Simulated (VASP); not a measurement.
# SnH2 (Immm) in VASP: single point with PBE

Aim: the single point of SnH2 with PBE.

Program: VASP 6.6.1. These are calculated values, not measurements. Logs are shortened: lines on timing, memory, paths and dates and some standing lists are left out, and cuts for length are marked.

## (1) The cell of the first run

The typed cell holds 3 atoms: a = 4.107 Å, b = 4.107 Å, c = 4.107 Å, α = 123.24°, β = 123.27°, γ = 84.45°.

## (2) Single point, PBE

INCAR reads:

```
  ALGO = Normal
  EDIFF = 1E-6
  ENCUT = 500
  GGA = PE
  GGA_COMPAT = F
  ISIF = 2
  ISMEAR = 0
  LASPH = T
  LCHARG = T
  LELF = T
  LREAL = F
  LVHAR = T
  LWAVE = F
  NBANDS = 15
  NELM = 120
  PREC = Accurate
  SIGMA = 0.15
```

KPOINTS reads:

```
k-points
0
Gamma
  5 5 5
```

POSCAR reads:

```
SnH2
1.0
   -1.9523232591      1.9512678772      3.0414679243
    1.9523232591     -1.9512678772      3.0414679243
    1.9523232591      1.9512678772     -3.0414679243
Sn H
1 2
Direct
    0.5000000000      0.5000000000      0.0000000000
    0.0000000000      0.5000000000      0.5000000000
    0.5000000000      0.0000000000      0.5000000000
```

Potentials or basis: VASP PAW PBE potentials, release 64 (Sn_d, H).

On the command line:

```bash
$ cat potpaw_PBE.64/Sn_d/POTCAR potpaw_PBE.64/H/POTCAR > POTCAR
$ mpirun -np 1 vasp_std > vasp.out
```

OUTCAR:

```text
EDIFF = 1E-6
   ENCUT = 500
   GGA = PE
   ISIF = 2
   ISMEAR = 0
   LASPH = T
   LREAL = F
   NELM = 120
   PREC = Accurate

 ion  position               nearest neighbor table
   1  0.500  0.500  0.000-   2 1.95   2 1.95   3 1.95   3 1.95
   2  0.000  0.500  0.500-   1 1.95   1 1.95
   3  0.500  0.000  0.500-   1 1.95   1 1.95

  LATTYP: Found a body centered orthorhombic cell.
 ALAT       =     3.9025357544
 B/A-ratio  =     1.0005408698
 C/A-ratio  =     1.5587136753

  Lattice vectors:

 A1 = (   1.9523232591,  -1.9512678772,  -3.0414679243)
 A2 = (  -1.9523232591,   1.9512678772,  -3.0414679243)
 A3 = (   1.9523232591,   1.9512678772,   3.0414679243)

Analysis of symmetry for initial positions (statically):
=====================================================================
 Subroutine PRICEL returns:
 Original cell was already a primitive cell.

 Routine SETGRP: Setting up the symmetry group for a
 body centered orthorhombic supercell.

 Subroutine GETGRP returns: Found  8 space group operations
 (whereof  8 operations were pure point group operations)
 out of a pool of  8 trial point group operations.

The static configuration has the point symmetry D_2h.

Analysis of symmetry for dynamics (positions and initial velocities):
=====================================================================
 Subroutine PRICEL returns:
 Original cell was already a primitive cell.

 Routine SETGRP: Setting up the symmetry group for a
 body centered orthorhombic supercell.

 Subroutine GETGRP returns: Found  8 space group operations
 (whereof  8 operations were pure point group operations)
 out of a pool of  8 trial point group operations.

The dynamic configuration has the point symmetry D_2h.

 Subroutine INISYM returns: Found  8 space group operations
 (whereof  8 operations are pure point group operations),
 and found     1 'primitive' translations

----------------------------------------------------------------------------------------

                                     Primitive cell

  volume of cell :      46.3460

  direct lattice vectors                    reciprocal lattice vectors
    -1.952323259  1.951267877  3.041467924     0.000000000  0.256243648  0.164394303
     1.952323259 -1.951267877  3.041467924     0.256105129  0.000000000  0.164394303
     1.952323259  1.951267877 -3.041467924     0.256105129  0.256243648  0.000000000

  length of vectors
     4.107254505  4.107254505  4.107254505     0.304444238  0.304327659  0.362285308

  position of ions in fractional coordinates (direct lattice)
     0.500000000  0.500000000  0.000000000
     0.000000000  0.500000000  0.500000000
     0.500000000  0.000000000  0.500000000

  ion indices of the primitive-cell ions
   primitive index   ion index
                 1           1
                 2           2
                 3           3

----------------------------------------------------------------------------------------

 KPOINTS: k-points

Automatic generation of k-mesh.
 Grid dimensions read from file:
 generate k-points for:    5    5    5

 Generating k-lattice:

  Cartesian coordinates                     Fractional coordinates (reciprocal lattice)
     0.000000000  0.051248730  0.032878861     0.200000000 -0.000000000  0.000000000
     0.051221026  0.000000000  0.032878861    -0.000000000  0.200000000  0.000000000
     0.051221026  0.051248730  0.000000000     0.000000000  0.000000000  0.200000000

  Length of vectors
     0.060888848  0.060865532  0.072457062

  Shift w.r.t. Gamma in fractional coordinates (k-lattice)
     0.000000000  0.000000000  0.000000000

 Subroutine IBZKPT returns following result:
 ===========================================

 Found     27 irreducible k-points:

 Following reciprocal coordinates:
            Coordinates               Weight
  0.000000  0.000000  0.000000      1.000000
  0.200000 -0.000000  0.000000      4.000000
  0.400000 -0.000000  0.000000      4.000000
  0.000000  0.200000  0.000000      4.000000
  0.200000  0.200000  0.000000      8.000000
  0.400000  0.200000  0.000000      8.000000
[... 16 lines left out ...]
 -0.400000 -0.200000  0.200000      4.000000
 -0.200000 -0.200000  0.200000      2.000000
 [... further k-points ...]
   k-points           NKPTS =     27   k-points in BZ     NKDIM =     27   number of bands    NBANDS=     15
   number of dos      NEDOS =    301   number of ions     NIONS =      3
   total plane-waves  NPLWV =  27000
   dimension x,y,z NGX =    30 NGY =   30 NGZ =   30
   dimension x,y,z NGXF=    60 NGYF=   60 NGZF=   60
   ions per type =               1   2
   NGX,Y,Z   is equivalent  to a cutoff of  12.14, 12.14, 12.14 a.u.
   NGXF,Y,Z  is equivalent  to a cutoff of  24.29, 24.29, 24.29 a.u.
 SYSTEM =  unknown system
   PREC   = accura    normal or accurate (medium, high low for compatibility)
   ISTART =      0    job   : 0-new  1-cont  2-samecut
   ICHARG =      2    charge: 1-file 2-atom 10-const
   ISPIN  =      1    spin polarized calculation?
   LNONCOLLINEAR =      F non collinear calculations
   LSORBIT =      F    spin-orbit coupling
   LASPH  =      T    aspherical Exc in radial PAW
   ENCUT  =  500.0 eV  36.75 Ry    6.06 a.u.   7.49  7.49  7.49*2*pi/ulx,y,z
   NELM   =    120;   NELMIN=  2; NELMDL= -5     # of ELM steps
   EDIFF  = 0.1E-05   stopping-criterion for ELM
   LREAL  =      F    real-space projection
   EDIFFG = 0.1E-04   stopping-criterion for IOM
   NSW    =      0    number of steps for IOM
   IBRION =     -1    ionic relax: 0-MD 1-quasi-New 2-CG
   NFREE  =      0    steps in history (QN), initial steepest desc. (CG)
   ISIF   =      2    stress and relaxation
   ISYM   =      2    0-nonsym 1-usesym 2-fastsym
   POTIM  = 0.5000    time-step for ionic-motion
   TEBEG  =    0.0;   TEEND  =   0.0 temperature during run
   PSTRESS=    0.0 pullay stress
   NELECT =      16.0000    total number of electrons
   NUPDOWN=      -1.0000    fix difference up-down
   EMIN   =  10.00;   EMAX   =-10.00  energy-range for DOS
   EFERMI =   0.00;   METHOD = LEGACY
   ISMEAR =     0;   SIGMA  =   0.15  broadening in eV -4-tet -1-fermi 0-gaus
   EFERMI_NEDOS =   21; number of points for ismear=-14 and -15
   IALGO  =     38    algorithm
   IMIX   =      4    mixing-type and parameters
     AMIX     =   0.40;   BMIX     =  1.00
     AMIX_MAG =   1.60;   BMIX_MAG =  1.00
  volume/ion in A,a.u.               =      15.45       104.25
  Fermi-wavevector in a.u.,A,eV,Ry     =   1.148447  2.170250 17.945132  1.318930
  Thomas-Fermi vector in A             =   2.285122
   LORBIT       =      0    0 simple, 1 ext, 2 COOP (PROOUT), +10 PAW based schemes
   GGA     = PE    functional components
   LHFCALC =     F    Hartree Fock is set to
   AEXX    =    0.0000 exact exchange contribution
   IVDW    =     0    specifies the selected vdW correction
   LEPSILON=     F    determine dielectric tensor
   LRPA    =     F    only Hartree local field effects (RPA)
 non-spin polarized calculation
 Gauss-broadening in eV      SIGMA  =   0.15
  energy-cutoff  :      500.00
  volume of cell :       46.35
 maximum number of plane-waves:      1188
 NGX is ok and might be reduce to    30
   NGX = 15   NGY = 15   NGZ = 15

 number of electron      15.9999995 magnetization

 Free energy of the ion-electron system (eV)
  ---------------------------------------------------
  ext. energy  EPLUGINS =         0.00000000
  ---------------------------------------------------
  free energy    TOTEN  =        -9.03357407 eV

  energy without entropy =       -9.01893704  energy(sigma->0) =       -9.02625555

 E-fermi :   4.2256     XC(G=0):  -8.6857

 val. band max:        3.5680725087   @ k =  -0.2000   0.2000  -0.0000
 cond. band min:       4.2789133230   @ k =   0.4000   0.4000   0.0000
 fundamental gap:      0.7108408143
 Fermi energy:         4.2255702425

 k-point     1 :       0.0000    0.0000    0.0000
  band No.  band energies     occupation
      1     -17.7515      2.00000
      2     -17.7364      2.00000
      3     -17.6790      2.00000
      4     -17.6789      2.00000
      5     -17.5854      2.00000
      6      -6.5796      2.00000
      7       2.5806      2.00000
      8       6.8755      0.00000
      9       6.8818      0.00000
     10       7.5211      0.00000
     11       8.4066      0.00000
     12      11.6220      0.00000
     13      12.2326      0.00000
     14      12.9262      0.00000
     15      12.9361      0.00000

 k-point     2 :       0.2000   -0.0000    0.0000
  band No.  band energies     occupation
      1     -17.7501      2.00000
      2     -17.7130      2.00000
      3     -17.6787      2.00000
      4     -17.6749      2.00000
      5     -17.5876      2.00000
      6      -6.0986      2.00000
      7       1.0850      2.00000
      8       5.6905      0.00000
      9       6.4073      0.00000
     10       6.7528      0.00000
     11       9.9189      0.00000
     12      10.8627      0.00000
     13      13.3499      0.00000
     14      13.3778      0.00000
     15      13.5112      0.00000

 k-point     3 :       0.4000   -0.0000    0.0000
  band No.  band energies     occupation
      1     -17.7520      2.00000
      2     -17.6830      2.00000
      3     -17.6688      2.00000
      4     -17.6662      2.00000
      5     -17.5906      2.00000
      6      -4.7992      2.00000
      7      -1.5488      2.00000
      8       4.8121      0.00000
      9       5.4863      0.00000
     10       6.6157      0.00000
     11       9.5822      0.00000
     12      11.3924      0.00000
     13      12.2274      0.00000
     14      13.8239      0.00000
     15      16.8447      0.00000

 k-point     4 :       0.0000    0.2000    0.0000
  band No.  band energies     occupation
      1     -17.7504      2.00000
      2     -17.7129      2.00000
      3     -17.6788      2.00000
      4     -17.6748      2.00000
      5     -17.5876      2.00000
      6      -6.0991      2.00000
      7       1.0838      2.00000
      8       5.6936      0.00000
      9       6.4069      0.00000
     10       6.7586      0.00000
     11       9.9136      0.00000
     12      10.8610      0.00000
     13      13.3533      0.00000
     14      13.3849      0.00000
     15      13.5104      0.00000
[... 307 lines left out ...]
 k-point    22 :       0.4000   -0.2000    0.2000
  band No.  band energies     occupation
      1     -17.7540      2.00000
      2     -17.6784      2.00000
      3     -17.6691      2.00000
      4     -17.6645      2.00000
      5     -17.5898      2.00000
      6      -4.2012      2.00000
      7      -1.9343      2.00000
      8       3.2588      2.00000
      9       5.0531      0.00000
     10       6.1539      0.00000
     11      10.5727      0.00000
     12      13.1536      0.00000
     13      13.2045      0.00000
     14      14.1489      0.00000
     15      15.7718      0.00000

 k-point    23 :      -0.4000   -0.2000    0.2000
  band No.  band energies     occupation
      1     -17.7553      2.00000
      2     -17.7184      2.00000
      3     -17.6683      2.00000
      4     -17.6649      2.00000
      5     -17.5840      2.00000
      6      -5.2756      2.00000
      7       0.3473      2.00000
      8       3.3414      2.00000
      9       5.0104      0.00000
     10       5.7136      0.00000
     11       9.8534      0.00000
     12      12.2087      0.00000
     13      13.9348      0.00000
     14      14.4741      0.00000
     15      16.4947      0.00000

 k-point    24 :      -0.2000   -0.2000    0.2000
  band No.  band energies     occupation
      1     -17.7553      2.00000
      2     -17.7404      2.00000
      3     -17.6712      2.00000
      4     -17.6711      2.00000
      5     -17.5828      2.00000
      6      -6.1146      2.00000
      7       2.2162      2.00000
      8       4.7887      0.00000
      9       6.0039      0.00000
     10       6.0110      0.00000
     11       7.6142      0.00000
     12      13.7759      0.00000
     13      13.9597      0.00000
     14      14.7057      0.00000
     15      14.7128      0.00000

 [... further k-points ...]

------------------------ aborting loop because EDIFF is reached ----------------------------------------

  FORCE on cell =-STRESS in cart. coord.  units (eV):
  Direction    XX          YY          ZZ          XY          YZ          ZX
  --------------------------------------------------------------------------------------
  -------------------------------------------------------------------------------------
  Total        0.0495054      0.0750826      0.0820816      0.0000000      0.0000000      0.0000000
  in kB        1.7114003      2.5956022      2.8375575      0.0000000      0.0000000      0.0000000
  external PRESSURE =       2.3815200 kB  Pullay stress =       0.0000000 kB

 VOLUME and BASIS-vectors are now :
 -----------------------------------------------------------------------------
  energy-cutoff  :      500.00
  volume of cell :       46.35
      direct lattice vectors                 reciprocal lattice vectors
    -1.952323259  1.951267877  3.041467924     0.000000000  0.256243648  0.164394303
     1.952323259 -1.951267877  3.041467924     0.256105129  0.000000000  0.164394303
     1.952323259  1.951267877 -3.041467924     0.256105129  0.256243648  0.000000000

 POSITION                                       TOTAL-FORCE (eV/Angst)
 -----------------------------------------------------------------------------------
      0.00000      0.00000      3.04147         0.000000      0.000000     -0.000000
      1.95232      0.00000      0.00000        -0.000000     -0.000000      0.000000
      0.00000      1.95127      0.00000        -0.000000     -0.000000      0.000000
 -----------------------------------------------------------------------------------
    total drift:                                0.000000     -0.000000      0.000000

  FREE ENERGIE OF THE ION-ELECTRON SYSTEM (eV)
  ---------------------------------------------------
  free  energy   TOTEN  =        -9.0335740677 eV

  energy  without entropy=       -9.0189370405  energy(sigma->0) =       -9.02625555
```

It took 37 s on 1 thread of Intel Xeon 8259CL, shared host; peak memory 0.17 GiB.

Results:

- Free energy: -9.0336 eV
- Pressure: 0.2 GPa
- Band gap on the k mesh: zero (band 8 reaches 6.88 eV, above the bottom of band 9 at 2.72 eV)

Levels at points of the mesh, in eV from the Fermi level:
```tsv
k point	band 6	band 7	band 8	band 9	band 10	band 11
(0.00, 0.00, 0.00)	-10.81	-1.64	2.65	2.66	3.30	4.18
```

Caveat: the k points lie up to 0.46 Å⁻¹ apart; spin-orbit coupling is left out, which moves the levels of the heavy elements.
